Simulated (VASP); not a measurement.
Wanted: the native input for a VASP 6.6.1 run.

- Task: single point
- Functional: PBEsol
- Potentials or basis: VASP PAW PBE potentials, release 64 (Sn_d, Co)
- Cutoff: 520 eV
- k mesh: 10 × 10 × 10
- Occupations: gaussian, width 0.1 eV
- Spin: no spin polarisation
- Dipole correction: no
- Further INCAR settings: ALGO = Fast; EDIFF = 1e-06; NBANDS = 34

The structure of CoSn3 lies in POSCAR:

```
CoSn3
1.0
    4.5396214365      0.0000000000      0.0000000000
    0.0000000000      4.5396214365      0.0000000000
    0.0000000000      0.0000000000      4.5396214365
Sn Co
3 1
Direct
    0.0000000000      0.5000000000      0.5000000000
    0.5000000000      0.0000000000      0.5000000000
    0.5000000000      0.5000000000      0.0000000000
    0.0000000000      0.0000000000      0.0000000000
```

These files were run (other wordings do the same):

INCAR

```
SYSTEM = CoSn3
ALGO     = Fast           ! electronic algorithm
EDIFF    = 1E-6           ! SCF threshold, eV
ENCUT    = 520            ! plane-wave cutoff, eV
GGA      = PS             ! functional
ISIF     = 2              ! what is computed and relaxed
ISMEAR   = 0              ! smearing method
LASPH    = .True.         ! aspherical terms in the spheres
LCHARG   = .True.         ! write CHGCAR
LELF     = .True.         ! ELF
LREAL    = .False.        ! projectors in reciprocal space
LVHAR    = .True.       
LWAVE    = .False.        ! write WAVECAR
NBANDS   = 34             ! bands
NELM     = 100            ! most SCF steps
PREC     = Accurate       ! precision mode
SIGMA    = 0.1            ! smearing width, eV
```

KPOINTS

```
k-points
0
Gamma
  10 10 10
  0 0 0
```

Potentials or basis: VASP PAW PBE potentials, release 64 (Sn_d, Co).

The run is started by

```console
$ cat potpaw_PBE.64/Sn_d/POTCAR potpaw_PBE.64/Co/POTCAR > POTCAR
$ mpirun -np 1 vasp_std > vasp.out
```

It gave:

```yaml
Pressure: -6.7 GPa
Band_gap_on_the_k_mesh: zero (an odd number of electrons rules out a gap without spin polarisation)
```

Caveat: the cell stands under tension; the PAW data sets were made with another functional, which shifts forces and pressure a little; spin-orbit coupling is left out, which moves the levels of the heavy elements; the run has no spin polarisation.

Wall time 110 s on 1 thread of AMD EPYC 9R45 96-Core Processor (Zen 5), with other jobs on the host, peak memory 0.27 GiB.
